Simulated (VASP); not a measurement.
A run of VASP 6.6.1 is set up as follows.

INCAR

```
SYSTEM = CdPdF6
  PREC = Accurate
  ENCUT = 520
  EDIFF = 1E-7
  ISMEAR = 1
  SIGMA = 0.15
  LREAL = .FALSE.
  LASPH = .TRUE.
  NELM = 100
  ALGO = Normal
  ISIF = 2
  LWAVE = .FALSE.
  LCHARG = .FALSE.
  GGA = PE
  NBANDS = 42
```

KPOINTS

```
regular mesh
0
G
  3 3 3
  0 0 0
```

File POSCAR:

```
CdPdF6
1.0
    4.6868970000      0.2005740000      0.0161200000
   -0.5130930000      5.1079570000     -0.5262420000
   -1.1065250000      1.0539020000      4.3828770000
F Cd Pd
6 1 1
Direct
    0.2031432873      0.7114063348      0.7975843773
    0.8503152752      0.5703785409      0.6035777554
    0.8300967944      0.2886167851      0.4135432306
    0.6734408504      0.7092542327      0.9090201481
    0.4323999659      0.5900531489      0.2734976276
    0.5953631748      0.9812959909      0.4573071319
    0.4030026370      0.2643574571      0.7422660035
    0.0701207301      0.9063896563      0.2319563062
```

Potentials or basis: VASP PAW PBE potentials, release 64 (F, Cd, Pd).

Launch:

```console
$ cat potpaw_PBE.64/F/POTCAR potpaw_PBE.64/Cd/POTCAR potpaw_PBE.64/Pd/POTCAR > POTCAR
$ mpirun -np 1 vasp_std > vasp.out
```

**Question.** Predict the band gap on the k mesh.

**Answer.** Zero (bands 32 and 33 overlap by 0.09 eV).

**Question.** What does it give for the largest force?

**Answer.** 2.495 eV/Å.

**Question.** Estimate the pressure.

**Answer.** 1.5 GPa.

Forces in eV/Å, atoms in the order of the input:
```
F    0.439  0.979 -0.187
F   -0.059 -0.488 -0.233
F    2.035 -0.365 -0.509
F    0.990  1.190  1.431
F   -2.139 -0.503  1.040
F   -2.374 -0.151 -0.753
Cd   0.232  0.654 -0.690
Pd   0.877 -1.317 -0.099
```

Caveat: the k points lie up to 0.47 Å⁻¹ apart.

Run time: the PBE single point behind this (8 atoms in its input) took 83 s of wall time on one MPI rank of AMD EPYC 9R45 (Zen 5). The host was shared with other jobs.
